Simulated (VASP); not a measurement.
The system is Hf2Si.

```xyz
6
Lattice="-3.2754 3.2754 2.5828 3.2754 -3.2754 2.5828 3.2754 3.2754 -2.5828" Properties=species:S:1:pos:R:3 pbc="T T T"
Hf    1.0251    2.2503    2.5828
Hf    2.2503   -1.0251    2.5828
Hf    2.2503    1.0251    0.0000
Hf    1.0251    4.3004    0.0000
Si    0.0000    0.0000    3.8742
Si    0.0000    0.0000    1.2914
```

* Program: VASP 6.6.1
* Task: relaxation of cell and atoms
* Functional: PBEsol
* Potentials or basis: VASP PAW PBE potentials, release 64 (Hf_pv, Si)
* Cutoff: 600 eV
* k mesh: 10 × 10 × 10
* Occupations: gaussian, width 0.1 eV
* Spin: no spin polarisation

At the start: pressure -2.6 GPa; volume 18.47 Å³/atom.

**Question.** Where does the relaxation end?

**Answer.** Over 9 steps the energy falls by 2.7 meV/atom and the volume is 18.15 Å³/atom (-1.8 %); space group I4/mcm (No. 140, to 0.1 Å) before and after.

Step by step:
| step | energy change (eV) | largest force (eV/Å) | pressure (GPa) | volume (Å³) |
| --- | --- | --- | --- | --- |
| 1 | 0.0000 | 0.0339 | -2.58 | 110.83 |
| 2 | 0.0183 | 0.0169 | 4.08 | 106.13 |
| 3 | -0.0160 | 0.0158 | -0.01 | 108.89 |
| 4 | -0.0160 | 0.0153 | 0.04 | 108.86 |
| 5 | -0.0161 | 0.0061 | 0.04 | 108.86 |
| 6 | -0.0161 | 0.0044 | 0.04 | 108.86 |
| 7 | -0.0161 | 0.0039 | 0.04 | 108.86 |
| 8 | -0.0161 | 0.0004 | -0.05 | 108.93 |
| 9 | -0.0161 | 0.0024 | -0.02 | 108.89 |

Final structure:
```yaml
crystal:
  lattice:
    - [-3.25430, 3.25430, 2.57053]
    - [3.25430, -3.25430, 2.57053]
    - [3.25430, 3.25430, -2.57053]
  atoms:
    - { symbol: Hf, position: [0.84334, 0.65666, 0.50000] }
    - { symbol: Hf, position: [0.34334, 0.84334, 0.18668] }
    - { symbol: Hf, position: [0.15666, 0.34334, 0.50000] }
    - { symbol: Hf, position: [0.65666, 0.15666, 0.81332] }
    - { symbol: Si, position: [0.75000, 0.75000, 0.00000] }
    - { symbol: Si, position: [0.25000, 0.25000, 0.00000] }
```

Caveat: the PAW data sets were made with another functional, which shifts forces and pressure a little.

The PBEsol cell relaxation behind this (6 atoms in its input) needed 18 min of wall time on one MPI rank of Intel Xeon 6975P-C (Granite Rapids). The command was `mpirun -np 1 vasp_std > vasp.out`. The host was shared with other jobs, which can slow a run.
